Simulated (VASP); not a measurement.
# P (P-6m2) in VASP: a series of runs

P is run at these levels: PBE; tasks: single point.

Program: VASP 6.6.1. These are calculated values, not measurements. Logs are shortened: lines on timing, memory, paths and dates and some standing lists are left out, and cuts for length are marked.

## 1. The cell of the first run

It takes space group P-6m2 (No. 187, hexagonal). The conventional cell has a = 3.377 Å, b = 3.377 Å, c = 5.189 Å, α = 90.00°, β = 90.00°, γ = 120.00°. Within 2.9 Å of P (site symmetry 3m) lie 4 P at 2.17 to 2.47 Å. P (site symmetry -6m2) has 12 P at 2.47 to 3.38 Å within 3.4 Å.

The cell was generated, and may not be a known phase.

## 2. Single point, PBE

INCAR

```
PREC = Accurate
ENCUT = 500
EDIFF = 1E-6
ISMEAR = 0
SIGMA = 0.1
LREAL = F
LASPH = T
NELM = 120
ALGO = Normal
ISIF = 2
LWAVE = F
LCHARG = T
GGA = PE
LELF = T
LVHAR = T
NBANDS = 14
GGA_COMPAT = F
```

KPOINTS

```
Automatic mesh
0
Gamma
  6 6 4
```

POSCAR

```
P
1.0
    3.3773993165      0.0000000000      0.0000000000
   -1.6886996582      2.9249136068      0.0000000000
    0.0000000000      0.0000000000      5.1891306937
P
3
Direct
    0.6666666667      0.3333333333      0.7087278769
    0.6666666667      0.3333333333      0.2912721231
    0.0000000000      0.0000000000      0.0000000000
```

Potentials or basis: VASP PAW PBE potentials, release 64 (P).

Launch:

```console
cat potpaw_PBE.64/P/POTCAR > POTCAR
mpirun -np 1 vasp_std > vasp.out
```

OUTCAR:

```text
PREC = Accurate
   ENCUT = 500
   EDIFF = 1E-6
   ISMEAR = 0
   LREAL = F
   LASPH = T
   NELM = 120
   ISIF = 2
   GGA = PE

 ion  position               nearest neighbor table
   1  0.667  0.333  0.709-   2 2.17   3 2.47   3 2.47   3 2.47
   2  0.667  0.333  0.291-   1 2.17   3 2.47   3 2.47   3 2.47
   3  0.000  0.000  0.000-   1 2.47   2 2.47   1 2.47   2 2.47   1 2.47   2 2.47

  LATTYP: Found a hexagonal cell.
 ALAT       =     3.3773993165
 C/A-ratio  =     1.5364279457

  Lattice vectors:

 A1 = (   3.3773993165,   0.0000000000,   0.0000000000)
 A2 = (  -1.6886996582,   2.9249136068,   0.0000000000)
 A3 = (   0.0000000000,   0.0000000000,   5.1891306937)

Analysis of symmetry for initial positions (statically):
=====================================================================
 Subroutine PRICEL returns:
 Original cell was already a primitive cell.

 Routine SETGRP: Setting up the symmetry group for a
 hexagonal supercell.

 Subroutine GETGRP returns: Found 12 space group operations
 (whereof 12 operations were pure point group operations)
 out of a pool of 24 trial point group operations.

The static configuration has the point symmetry D_3h.

Analysis of symmetry for dynamics (positions and initial velocities):
=====================================================================
 Subroutine PRICEL returns:
 Original cell was already a primitive cell.

 Routine SETGRP: Setting up the symmetry group for a
 hexagonal supercell.

 Subroutine GETGRP returns: Found 12 space group operations
 (whereof 12 operations were pure point group operations)
 out of a pool of 24 trial point group operations.

The dynamic configuration has the point symmetry D_3h.

 Subroutine INISYM returns: Found 12 space group operations
 (whereof 12 operations are pure point group operations),
 and found     1 'primitive' translations

----------------------------------------------------------------------------------------

                                     Primitive cell

  volume of cell :      51.2614

  direct lattice vectors                    reciprocal lattice vectors
     3.377399317  0.000000000  0.000000000     0.296085806  0.170945220  0.000000000
    -1.688699658  2.924913607  0.000000000     0.000000000  0.341890440  0.000000000
     0.000000000  0.000000000  5.189130694     0.000000000  0.000000000  0.192710506

  length of vectors
     3.377399317  3.377399316  5.189130694     0.341890440  0.341890440  0.192710506

  position of ions in fractional coordinates (direct lattice)
     0.666666667  0.333333333  0.708727877
     0.666666667  0.333333333  0.291272123
     0.000000000  0.000000000  0.000000000

  ion indices of the primitive-cell ions
   primitive index   ion index
                 1           1
                 2           2
                 3           3

----------------------------------------------------------------------------------------

 KPOINTS: Automatic mesh

Automatic generation of k-mesh.
 Grid dimensions read from file:
 generate k-points for:    6    6    4

 Generating k-lattice:

  Cartesian coordinates                     Fractional coordinates (reciprocal lattice)
     0.049347634  0.028490870  0.000000000     0.166666667 -0.000000000  0.000000000
     0.000000000  0.056981740  0.000000000     0.000000000  0.166666667  0.000000000
     0.000000000  0.000000000  0.048177626     0.000000000  0.000000000  0.250000000

  Length of vectors
     0.056981740  0.056981740  0.048177626

  Shift w.r.t. Gamma in fractional coordinates (k-lattice)
     0.000000000  0.000000000  0.000000000

 Subroutine IBZKPT returns following result:
 ===========================================

 Found     21 irreducible k-points:

 Following reciprocal coordinates:
            Coordinates               Weight
  0.000000  0.000000  0.000000      1.000000
  0.166667 -0.000000  0.000000      6.000000
  0.333333 -0.000000  0.000000      6.000000
  0.500000 -0.000000  0.000000      3.000000
  0.166667  0.166667  0.000000      6.000000
  0.333333  0.166667  0.000000     12.000000
[... 13 lines left out ...]
  0.333333  0.166667  0.500000     12.000000
  0.333333  0.333333  0.500000      2.000000
   k-points           NKPTS =     21   k-points in BZ     NKDIM =     21   number of bands    NBANDS=     14
   number of dos      NEDOS =    301   number of ions     NIONS =      3
   total plane-waves  NPLWV =  31360
   dimension x,y,z NGX =    28 NGY =   28 NGZ =   40
   dimension x,y,z NGXF=    56 NGYF=   56 NGZF=   80
   ions per type =               3
   NGX,Y,Z   is equivalent  to a cutoff of  13.78, 13.78, 12.81 a.u.
   NGXF,Y,Z  is equivalent  to a cutoff of  27.56, 27.56, 25.63 a.u.
 SYSTEM =  unknown system
   PREC   = accura    normal or accurate (medium, high low for compatibility)
   ISTART =      0    job   : 0-new  1-cont  2-samecut
   ICHARG =      2    charge: 1-file 2-atom 10-const
   ISPIN  =      1    spin polarized calculation?
   LNONCOLLINEAR =      F non collinear calculations
   LSORBIT =      F    spin-orbit coupling
   LASPH  =      T    aspherical Exc in radial PAW
   ENCUT  =  500.0 eV  36.75 Ry    6.06 a.u.   6.16  6.16  9.46*2*pi/ulx,y,z
   NELM   =    120;   NELMIN=  2; NELMDL= -5     # of ELM steps
   EDIFF  = 0.1E-05   stopping-criterion for ELM
   LREAL  =      F    real-space projection
   EDIFFG = 0.1E-04   stopping-criterion for IOM
   NSW    =      0    number of steps for IOM
   IBRION =     -1    ionic relax: 0-MD 1-quasi-New 2-CG
   NFREE  =      0    steps in history (QN), initial steepest desc. (CG)
   ISIF   =      2    stress and relaxation
   ISYM   =      2    0-nonsym 1-usesym 2-fastsym
   POTIM  = 0.5000    time-step for ionic-motion
   TEBEG  =    0.0;   TEEND  =   0.0 temperature during run
   PSTRESS=    0.0 pullay stress
   NELECT =      15.0000    total number of electrons
   NUPDOWN=      -1.0000    fix difference up-down
   EMIN   =  10.00;   EMAX   =-10.00  energy-range for DOS
   EFERMI =   0.00;   METHOD = LEGACY
   ISMEAR =     0;   SIGMA  =   0.10  broadening in eV -4-tet -1-fermi 0-gaus
   EFERMI_NEDOS =   21; number of points for ismear=-14 and -15
   IALGO  =     38    algorithm
   IMIX   =      4    mixing-type and parameters
     AMIX     =   0.40;   BMIX     =  1.00
     AMIX_MAG =   1.60;   BMIX_MAG =  1.00
  volume/ion in A,a.u.               =      17.09       115.31
  Fermi-wavevector in a.u.,A,eV,Ry     =   1.086864  2.053875 16.072202  1.181273
  Thomas-Fermi vector in A             =   2.223010
   LORBIT       =      0    0 simple, 1 ext, 2 COOP (PROOUT), +10 PAW based schemes
   GGA     = PE    functional components
   LHFCALC =     F    Hartree Fock is set to
   AEXX    =    0.0000 exact exchange contribution
   IVDW    =     0    specifies the selected vdW correction
   LEPSILON=     F    determine dielectric tensor
   LRPA    =     F    only Hartree local field effects (RPA)
 non-spin polarized calculation
 Gauss-broadening in eV      SIGMA  =   0.10
  energy-cutoff  :      500.00
  volume of cell :       51.26
 maximum number of plane-waves:      1320
 NGX is ok and might be reduce to    28

 number of electron      15.0000001 magnetization

 Free energy of the ion-electron system (eV)
  ---------------------------------------------------
  ext. energy  EPLUGINS =         0.00000000
  ---------------------------------------------------
  free energy    TOTEN  =       -14.69001060 eV

  energy without entropy =      -14.68626122  energy(sigma->0) =      -14.68813591

 E-fermi :   7.3759     XC(G=0): -10.4806

 val. band max:        7.2727178201   @ k =   0.3333  -0.0000   0.2500
 cond. band min:       7.4401184218   @ k =   0.1667  -0.0000   0.0000
 fundamental gap:      0.1674006017
 Fermi energy:         7.3759141235

 k-point     1 :       0.0000    0.0000    0.0000
  band No.  band energies     occupation
      1      -8.1243      2.00000
      2      -2.9903      2.00000
      3      -2.5616      2.00000
      4       5.6578      2.00000
      5       5.6578      2.00000
      6       7.8177      0.00000
      7       9.0553      0.00000
      8       9.0553      0.00000
      9       9.8059      0.00000
     10       9.8059      0.00000
     11      10.1934      0.00000
     12      11.5627      0.00000
     13      13.8084      0.00000
     14      14.2609      0.00000

 k-point     2 :       0.1667   -0.0000    0.0000
  band No.  band energies     occupation
      1      -7.7243      2.00000
      2      -2.6026      2.00000
      3      -2.3789      2.00000
      4       3.1053      2.00000
      5       4.9370      2.00000
      6       7.2335      1.95596
      7       7.4401      0.36389
      8       9.2950      0.00000
      9       9.5402      0.00000
     10       9.6588      0.00000
     11      11.1407      0.00000
     12      12.5278      0.00000
     13      13.6850      0.00000
     14      14.0452      0.00000

 k-point     3 :       0.3333   -0.0000    0.0000
  band No.  band energies     occupation
      1      -6.5967      2.00000
      2      -2.4006      2.00000
      3      -1.5270      2.00000
      4       0.6376      2.00000
      5       4.0157      2.00000
      6       4.2562      2.00000
      7       5.6340      2.00000
      8       8.5356      0.00000
      9       8.6874      0.00000
     10       9.8641      0.00000
     11      11.3785      0.00000
     12      13.0727      0.00000
     13      13.7442      0.00000
     14      16.5045      0.00000
[... 273 lines left out ...]
 k-point    20 :       0.3333    0.1667    0.5000
  band No.  band energies     occupation
      1      -4.7633      2.00000
      2      -4.1596      2.00000
      3      -1.8732      2.00000
      4       1.4757      2.00000
      5       2.5229      2.00000
      6       4.4638      2.00000
      7       5.2215      2.00000
      8       6.8827      2.00000
      9       9.6800      0.00000
     10       9.8289      0.00000
     11      11.5931      0.00000
     12      12.4722      0.00000
     13      14.2657      0.00000
     14      14.9758      0.00000

 k-point    21 :       0.3333    0.3333    0.5000
  band No.  band energies     occupation
      1      -3.8354      2.00000
      2      -3.4334      2.00000
      3      -3.0956      2.00000
      4       1.3382      2.00000
      5       1.5192      2.00000
      6       3.3330      2.00000
      7       5.2903      2.00000
      8       7.6451      0.00014
      9       9.8982      0.00000
     10       9.9151      0.00000
     11      11.6119      0.00000
     12      13.8689      0.00000
     13      13.8808      0.00000
     14      15.3693      0.00000

------------------------ aborting loop because EDIFF is reached ----------------------------------------

  FORCE on cell =-STRESS in cart. coord.  units (eV):
  Direction    XX          YY          ZZ          XY          YZ          ZX
  --------------------------------------------------------------------------------------
  -------------------------------------------------------------------------------------
  Total        0.0082910      0.0082910     -0.0711189      0.0000000      0.0000000      0.0000000
  in kB        0.2591367      0.2591367     -2.2228261      0.0000000      0.0000000      0.0000000
  external PRESSURE =      -0.5681843 kB  Pullay stress =       0.0000000 kB

 VOLUME and BASIS-vectors are now :
 -----------------------------------------------------------------------------
  energy-cutoff  :      500.00
  volume of cell :       51.26
      direct lattice vectors                 reciprocal lattice vectors
     3.377399317  0.000000000  0.000000000     0.296085806  0.170945220  0.000000000
    -1.688699658  2.924913607  0.000000000     0.000000000  0.341890440  0.000000000
     0.000000000  0.000000000  5.189130694     0.000000000  0.000000000  0.192710506

 POSITION                                       TOTAL-FORCE (eV/Angst)
 -----------------------------------------------------------------------------------
      1.68870      0.97497      3.67768         0.000000      0.000000     -0.019087
      1.68870      0.97497      1.51145         0.000000     -0.000000      0.019087
      0.00000      0.00000      0.00000        -0.000000      0.000000      0.000000
 -----------------------------------------------------------------------------------
    total drift:                               -0.000000      0.000000      0.000000

  FREE ENERGIE OF THE ION-ELECTRON SYSTEM (eV)
  ---------------------------------------------------
  free  energy   TOTEN  =       -14.6900106009 eV

  energy  without entropy=      -14.6862612199  energy(sigma->0) =      -14.68813591
```

Run time: 8.9 s. Hardware: 1 thread of Intel Xeon (Emerald Rapids), shared host; peak memory 0.16 GiB.

What came out:

| Property | Result |
| --- | --- |
| Free energy | -14.6900 eV |
| Pressure | -0.1 GPa |
| Largest force | 0.019 eV/Å |
| Band gap on the k mesh | zero (an odd number of electrons rules out a gap without spin polarisation) |

Forces in eV/Å, atoms in the order of the input:
```
P    0.000  0.000 -0.019
P    0.000  0.000  0.019
P    0.000  0.000  0.000
```

Levels at points of the mesh, in eV from the Fermi level:
| k point | band 4 | band 5 | band 6 | band 7 | band 8 | band 9 | band 10 | band 11 | band 12 | band 13 |
| --- | --- | --- | --- | --- | --- | --- | --- | --- | --- | --- |
| (0.00, 0.00, 0.00) | -1.72 | -1.72 | 0.44 | 1.68 | 1.68 | 2.43 | 2.43 | 2.82 | 4.19 | 6.43 |
| (0.50, 0.00, 0.00) | -7.13 | -4.77 | -3.71 | -2.66 | 0.77 | 0.85 | 2.39 | 3.94 | 5.65 | 6.50 |
| (0.00, 0.00, 0.50) | -3.78 | -1.23 | -1.23 | 0.30 | 0.30 | 1.91 | 2.88 | 2.88 | 4.59 | 7.29 |
| (0.50, 0.00, 0.50) | -6.34 | -3.24 | -2.57 | -1.32 | -1.20 | 1.19 | 1.46 | 3.09 | 5.36 | 5.95 |

Caveat: an odd number of electrons without spin polarisation forces a metal; a magnetic or distorted state may lie lower.

## 3. Single point, PBE

This run uses another cell than the first one, of 17.72 Å³/atom.

INCAR

```
SYSTEM = P
ALGO = Normal
EDIFF = 1E-6
ENCUT = 500
GGA = PE
GGA_COMPAT = .False.
ISIF = 2
ISMEAR = 0
LASPH = .True.
LCHARG = .False.
LREAL = .False.
LWAVE = .False.
NBANDS = 14
NELM = 120
PREC = Accurate
SIGMA = 0.1
```

KPOINTS

```
k-points
0
Gamma
  18 18 10
  0 0 0
```

POSCAR

```
P
1.0
    3.4666369997      0.0000000000      0.0000000000
   -1.7333184998      3.0021957074      0.0000000000
    0.0000000000      0.0000000000      5.1083923428
P
3
Direct
    0.6666666667      0.3333333333      0.7085011214
    0.6666666667      0.3333333333      0.2914988786
    0.0000000000      0.0000000000      0.0000000000
```

Potentials or basis: VASP PAW PBE potentials, release 64 (P).

Launch:

```console
cat potpaw_PBE.64/P/POTCAR > POTCAR
mpirun -np 1 vasp_std > vasp.out
```

Run time: 1.8 min. Hardware: 1 thread of Intel Xeon 8481C, shared host; peak memory 0.25 GiB.

The run converged. Its results:

| Quantity | Value |
| --- | --- |
| Free energy | -14.6376 eV |
| Pressure | -0.2 GPa |
| Largest force | 0.030 eV/Å |
| Band gap on the k mesh | zero (an odd number of electrons rules out a gap without spin polarisation) |

Forces on the atoms (eV/Å):
```
P    0.000  0.000 -0.030
P    0.000  0.000  0.030
P    0.000  0.000  0.000
```

Stress tensor (GPa, compression positive):
```
-0.06  0.00  0.00
 0.00 -0.06  0.00
 0.00  0.00 -0.38
```

Levels at points of the mesh, in eV from the Fermi level:
| k point | band 5 | band 6 | band 7 | band 8 | band 9 | band 10 | band 11 | band 12 |
| --- | --- | --- | --- | --- | --- | --- | --- | --- |
| (0.00, 0.00, 0.00) | -2.22 | -0.36 | 1.19 | 1.19 | 2.10 | 2.10 | 2.68 | 4.07 |
| (0.50, 0.00, 0.00) | -4.64 | -4.04 | -2.76 | 0.55 | 0.69 | 2.02 | 3.78 | 5.55 |
| (0.00, 0.00, 0.50) | -1.68 | -1.68 | -0.24 | -0.24 | 1.45 | 2.49 | 2.49 | 3.91 |
| (0.50, 0.00, 0.50) | -3.51 | -2.54 | -1.56 | -1.42 | 1.26 | 1.32 | 3.28 | 5.35 |

Caveat: an odd number of electrons without spin polarisation forces a metal; a magnetic or distorted state may lie lower.

The gap in the log of VASP goes by the Fermi energy; the results here count the filled bands.